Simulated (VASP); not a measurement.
# Al2Pt (Fm-3m) in VASP: single point with PBE

Aim: the single point of Al2Pt with PBE.

Everything below comes from runs of VASP 6.6.1. Logs are shortened: lines on timing, memory, paths and dates and some standing lists are left out, and cuts for length are marked.

## (1) The cell of the first run

The structure is cubic, space group Fm-3m (No. 225). Conventional cell: a = 5.946 Å, b = 5.946 Å, c = 5.946 Å, α = 90.00°, β = 90.00°, γ = 90.00°. Within 3.4 Å of Al (site symmetry -43m) lie 4 Pt at 2.57 Å and 6 Al at 2.97 Å. Pt (site symmetry m-3m) has 8 Al at 2.57 Å within 3.4 Å.

The cell was generated, and may not be a known phase.

## (2) Single point, PBE

INCAR

```
PREC = Accurate
ENCUT = 500
EDIFF = 1E-6
ISMEAR = 0
SIGMA = 0.1
LREAL = F
LASPH = T
NELM = 120
ALGO = Normal
ISIF = 2
LWAVE = F
LCHARG = F
GGA = PE
NBANDS = 15
GGA_COMPAT = F
```

KPOINTS

```
Automatic mesh
0
Gamma
  10 10 10
```

POSCAR

```
Al2Pt
1.0
    0.0000000000      2.9731109863      2.9731109863
    2.9731109863      0.0000000000      2.9731109863
    2.9731109863      2.9731109863      0.0000000000
Al Pt
2 1
Direct
    0.2500000000      0.2500000000      0.2500000000
    0.7500000000      0.7500000000      0.7500000000
    0.0000000000      0.0000000000      0.0000000000
```

Potentials or basis: VASP PAW PBE potentials, release 64 (Al, Pt).

On the command line:

```bash
cat potpaw_PBE.64/Al/POTCAR potpaw_PBE.64/Pt/POTCAR > POTCAR
mpirun -np 1 vasp_std > vasp.out
```

OUTCAR:

```text
PREC = Accurate
   ENCUT = 500
   EDIFF = 1E-6
   ISMEAR = 0
   LREAL = F
   LASPH = T
   NELM = 120
   ISIF = 2
   GGA = PE

 ion  position               nearest neighbor table
   1  0.250  0.250  0.250-   3 2.57   3 2.57   3 2.57   3 2.57   2 2.97   2 2.97   2 2.97   2 2.97
                             2 2.97   2 2.97
   2  0.750  0.750  0.750-   3 2.57   3 2.57   3 2.57   3 2.57   1 2.97   1 2.97   1 2.97   1 2.97
                             1 2.97   1 2.97
   3  0.000  0.000  0.000-   2 2.57   2 2.57   2 2.57   1 2.57   2 2.57   1 2.57   1 2.57   1 2.57

  LATTYP: Found a face centered cubic cell.
 ALAT       =     5.9462219726

  Lattice vectors:

 A1 = (   0.0000000000,   2.9731109863,   2.9731109863)
 A2 = (   2.9731109863,   0.0000000000,   2.9731109863)
 A3 = (   2.9731109863,   2.9731109863,   0.0000000000)

Analysis of symmetry for initial positions (statically):
=====================================================================
 Subroutine PRICEL returns:
 Original cell was already a primitive cell.

 Routine SETGRP: Setting up the symmetry group for a
 face centered cubic supercell.

 Subroutine GETGRP returns: Found 48 space group operations
 (whereof 48 operations were pure point group operations)
 out of a pool of 48 trial point group operations.

The static configuration has the point symmetry O_h .

Analysis of symmetry for dynamics (positions and initial velocities):
=====================================================================
 Subroutine PRICEL returns:
 Original cell was already a primitive cell.

 Routine SETGRP: Setting up the symmetry group for a
 face centered cubic supercell.

 Subroutine GETGRP returns: Found 48 space group operations
 (whereof 48 operations were pure point group operations)
 out of a pool of 48 trial point group operations.

The dynamic configuration has the point symmetry O_h .

 Subroutine INISYM returns: Found 48 space group operations
 (whereof 48 operations are pure point group operations),
 and found     1 'primitive' translations

----------------------------------------------------------------------------------------

                                     Primitive cell

  volume of cell :      52.5610

  direct lattice vectors                    reciprocal lattice vectors
     0.000000000  2.973110986  2.973110986    -0.168174011  0.168174011  0.168174011
     2.973110986  0.000000000  2.973110986     0.168174011 -0.168174011  0.168174011
     2.973110986  2.973110986  0.000000000     0.168174011  0.168174011 -0.168174011

  length of vectors
     4.204613879  4.204613879  4.204613879     0.291285932  0.291285932  0.291285932

  position of ions in fractional coordinates (direct lattice)
     0.250000000  0.250000000  0.250000000
     0.750000000  0.750000000  0.750000000
     0.000000000  0.000000000  0.000000000

  ion indices of the primitive-cell ions
   primitive index   ion index
                 1           1
                 2           2
                 3           3

----------------------------------------------------------------------------------------

 KPOINTS: Automatic mesh

Automatic generation of k-mesh.
 Grid dimensions read from file:
 generate k-points for:   10   10   10

 Generating k-lattice:

  Cartesian coordinates                     Fractional coordinates (reciprocal lattice)
    -0.016817401  0.016817401  0.016817401     0.100000000  0.000000000  0.000000000
     0.016817401 -0.016817401  0.016817401     0.000000000  0.100000000  0.000000000
     0.016817401  0.016817401 -0.016817401     0.000000000  0.000000000  0.100000000

  Length of vectors
     0.029128593  0.029128593  0.029128593

  Shift w.r.t. Gamma in fractional coordinates (k-lattice)
     0.000000000  0.000000000  0.000000000

 Subroutine IBZKPT returns following result:
 ===========================================

 Found     47 irreducible k-points:

 Following reciprocal coordinates:
            Coordinates               Weight
  0.000000  0.000000  0.000000      1.000000
  0.100000  0.000000  0.000000      8.000000
  0.200000  0.000000  0.000000      8.000000
  0.300000  0.000000  0.000000      8.000000
  0.400000  0.000000  0.000000      8.000000
  0.500000  0.000000  0.000000      4.000000
[... 16 lines left out ...]
  0.300000  0.300000  0.000000      6.000000
  0.400000  0.300000  0.000000     24.000000
 [... further k-points ...]
   k-points           NKPTS =     47   k-points in BZ     NKDIM =     47   number of bands    NBANDS=     15
   number of dos      NEDOS =    301   number of ions     NIONS =      3
   total plane-waves  NPLWV =  32768
   dimension x,y,z NGX =    32 NGY =   32 NGZ =   32
   dimension x,y,z NGXF=    64 NGYF=   64 NGZF=   64
   ions per type =               2   1
   NGX,Y,Z   is equivalent  to a cutoff of  12.65, 12.65, 12.65 a.u.
   NGXF,Y,Z  is equivalent  to a cutoff of  25.30, 25.30, 25.30 a.u.
 SYSTEM =  unknown system
   PREC   = accura    normal or accurate (medium, high low for compatibility)
   ISTART =      0    job   : 0-new  1-cont  2-samecut
   ICHARG =      2    charge: 1-file 2-atom 10-const
   ISPIN  =      1    spin polarized calculation?
   LNONCOLLINEAR =      F non collinear calculations
   LSORBIT =      F    spin-orbit coupling
   LASPH  =      T    aspherical Exc in radial PAW
   ENCUT  =  500.0 eV  36.75 Ry    6.06 a.u.   7.67  7.67  7.67*2*pi/ulx,y,z
   NELM   =    120;   NELMIN=  2; NELMDL= -5     # of ELM steps
   EDIFF  = 0.1E-05   stopping-criterion for ELM
   LREAL  =      F    real-space projection
   EDIFFG = 0.1E-04   stopping-criterion for IOM
   NSW    =      0    number of steps for IOM
   IBRION =     -1    ionic relax: 0-MD 1-quasi-New 2-CG
   NFREE  =      0    steps in history (QN), initial steepest desc. (CG)
   ISIF   =      2    stress and relaxation
   ISYM   =      2    0-nonsym 1-usesym 2-fastsym
   POTIM  = 0.5000    time-step for ionic-motion
   TEBEG  =    0.0;   TEEND  =   0.0 temperature during run
   PSTRESS=    0.0 pullay stress
   NELECT =      16.0000    total number of electrons
   NUPDOWN=      -1.0000    fix difference up-down
   EMIN   =  10.00;   EMAX   =-10.00  energy-range for DOS
   EFERMI =   0.00;   METHOD = LEGACY
   ISMEAR =     0;   SIGMA  =   0.10  broadening in eV -4-tet -1-fermi 0-gaus
   EFERMI_NEDOS =   21; number of points for ismear=-14 and -15
   IALGO  =     38    algorithm
   IMIX   =      4    mixing-type and parameters
     AMIX     =   0.40;   BMIX     =  1.00
     AMIX_MAG =   1.60;   BMIX_MAG =  1.00
  volume/ion in A,a.u.               =      17.52       118.23
  Fermi-wavevector in a.u.,A,eV,Ry     =   1.101270  2.081098 16.501078  1.212795
  Thomas-Fermi vector in A             =   2.237694
   LORBIT       =      0    0 simple, 1 ext, 2 COOP (PROOUT), +10 PAW based schemes
   GGA     = PE    functional components
   LHFCALC =     F    Hartree Fock is set to
   AEXX    =    0.0000 exact exchange contribution
   IVDW    =     0    specifies the selected vdW correction
   LEPSILON=     F    determine dielectric tensor
   LRPA    =     F    only Hartree local field effects (RPA)
 non-spin polarized calculation
 Gauss-broadening in eV      SIGMA  =   0.10
  energy-cutoff  :      500.00
  volume of cell :       52.56
 maximum number of plane-waves:      1363
   NGX = 15   NGY = 15   NGZ = 15

 number of electron      16.0000000 magnetization

 Free energy of the ion-electron system (eV)
  ---------------------------------------------------
  ext. energy  EPLUGINS =         0.00000000
  ---------------------------------------------------
  free energy    TOTEN  =       -16.26290696 eV

  energy without entropy =      -16.25799710  energy(sigma->0) =      -16.26045203

 E-fermi :   7.6682     XC(G=0): -10.6214

 val. band max:        7.6353596330   @ k =   0.5000   0.3000   0.1000
 cond. band min:       7.7718238889   @ k =   0.2000   0.0000   0.0000
 fundamental gap:      0.1364642559
 Fermi energy:         7.6681545510

 k-point     1 :       0.0000    0.0000    0.0000
  band No.  band energies     occupation
      1      -2.4147      2.00000
      2       2.7298      2.00000
      3       2.7298      2.00000
      4       2.7298      2.00000
      5       4.0654      2.00000
      6       4.0654      2.00000
      7      10.5012      0.00000
      8      11.4941      0.00000
      9      11.4941      0.00000
     10      11.4941      0.00000
     11      12.9923      0.00000
     12      12.9923      0.00000
     13      12.9923      0.00000
     14      13.9562      0.00000
     15      13.9562      0.00000

 k-point     2 :       0.1000    0.0000    0.0000
  band No.  band energies     occupation
      1      -2.2790      2.00000
      2       2.6468      2.00000
      3       2.7751      2.00000
      4       2.7751      2.00000
      5       4.0498      2.00000
      6       4.0498      2.00000
      7       9.8091      0.00000
      8      10.7907      0.00000
      9      11.0976      0.00000
     10      11.0976      0.00000
     11      13.4353      0.00000
     12      13.4353      0.00000
     13      13.6514      0.00000
     14      13.7067      0.00000
     15      13.7067      0.00000

 k-point     3 :       0.2000    0.0000    0.0000
  band No.  band energies     occupation
      1      -1.8813      2.00000
      2       2.4348      2.00000
      3       2.8856      2.00000
      4       2.8856      2.00000
      5       4.0340      2.00000
      6       4.0340      2.00000
      7       7.7718      0.14262
      8      10.3421      0.00000
      9      10.3421      0.00000
     10      11.1434      0.00000
     11      13.2162      0.00000
     12      13.2642      0.00000
     13      13.2642      0.00000
     14      14.3881      0.00000
     15      14.3881      0.00000

 k-point     4 :       0.3000    0.0000    0.0000
  band No.  band energies     occupation
      1      -1.2593      2.00000
      2       2.1616      2.00000
      3       2.9915      2.00000
      4       2.9915      2.00000
      5       4.0853      2.00000
      6       4.0853      2.00000
      7       5.9349      2.00000
      8       9.5532      0.00000
      9       9.5532      0.00000
     10      11.4329      0.00000
     11      12.9086      0.00000
     12      12.9662      0.00000
     13      12.9662      0.00000
     14      15.5241      0.00000
     15      15.5241      0.00000
[... 307 lines left out ...]
 k-point    22 :      -0.2000    0.2000    0.0000
  band No.  band energies     occupation
      1      -1.0320      2.00000
      2       2.1271      2.00000
      3       2.9540      2.00000
      4       3.1629      2.00000
      5       3.8262      2.00000
      6       4.2564      2.00000
      7       6.1864      2.00000
      8       7.3102      2.00000
      9       9.8391      0.00000
     10      11.7726      0.00000
     11      12.7189      0.00000
     12      13.1653      0.00000
     13      14.3571      0.00000
     14      14.4280      0.00000
     15      15.7198      0.00000

 k-point    23 :       0.3000    0.3000    0.0000
  band No.  band energies     occupation
      1      -0.8156      2.00000
      2       2.0137      2.00000
      3       3.3332      2.00000
      4       3.3332      2.00000
      5       3.3582      2.00000
      6       4.3712      2.00000
      7       6.6559      2.00000
      8       7.5712      1.82984
      9       7.5712      1.82984
     10      10.6431      0.00000
     11      11.3036      0.00000
     12      15.7541      0.00000
     13      15.7541      0.00000
     14      15.8811      0.00000
     15      16.1884      0.00000

 k-point    24 :       0.4000    0.3000    0.0000
  band No.  band energies     occupation
      1      -0.1946      2.00000
      2       1.8753      2.00000
      3       3.0495      2.00000
      4       3.5032      2.00000
      5       3.6801      2.00000
      6       4.4231      2.00000
      7       5.3643      2.00000
      8       7.0497      2.00000
      9       7.1147      2.00000
     10      10.8235      0.00000
     11      11.5113      0.00000
     12      15.1784      0.00000
     13      15.9006      0.00000
     14      16.5555      0.00000
     15      17.2978      0.00000

 [... further k-points ...]

------------------------ aborting loop because EDIFF is reached ----------------------------------------

  FORCE on cell =-STRESS in cart. coord.  units (eV):
  Direction    XX          YY          ZZ          XY          YZ          ZX
  --------------------------------------------------------------------------------------
  -------------------------------------------------------------------------------------
  Total       -0.0507953     -0.0507953     -0.0507953     -0.0000000      0.0000000     -0.0000000
  in kB       -1.5483560     -1.5483560     -1.5483560     -0.0000000      0.0000000     -0.0000000
  external PRESSURE =      -1.5483560 kB  Pullay stress =       0.0000000 kB

 VOLUME and BASIS-vectors are now :
 -----------------------------------------------------------------------------
  energy-cutoff  :      500.00
  volume of cell :       52.56
      direct lattice vectors                 reciprocal lattice vectors
     0.000000000  2.973110986  2.973110986    -0.168174011  0.168174011  0.168174011
     2.973110986  0.000000000  2.973110986     0.168174011 -0.168174011  0.168174011
     2.973110986  2.973110986  0.000000000     0.168174011  0.168174011 -0.168174011

 POSITION                                       TOTAL-FORCE (eV/Angst)
 -----------------------------------------------------------------------------------
      1.48656      1.48656      1.48656         0.000000      0.000000      0.000000
      4.45967      4.45967      4.45967        -0.000000      0.000000     -0.000000
      0.00000      0.00000      0.00000        -0.000000     -0.000000     -0.000000
 -----------------------------------------------------------------------------------
    total drift:                                0.000000     -0.000000      0.000000

  FREE ENERGIE OF THE ION-ELECTRON SYSTEM (eV)
  ---------------------------------------------------
  free  energy   TOTEN  =       -16.2629069638 eV

  energy  without entropy=      -16.2579970953  energy(sigma->0) =      -16.26045203
```

It took 15 s on 1 thread of AMD EPYC 9R45 (Zen 5), shared host; peak memory 0.16 GiB.

What came out:

* Free energy: -16.2629 eV
* Pressure: -0.2 GPa
* Band gap on the k mesh: zero (bands 8 and 9 overlap by 5.38 eV)

Caveat: spin-orbit coupling is left out, which moves the levels of the heavy elements.

The gap in the log of VASP goes by the Fermi energy; the results here count the filled bands.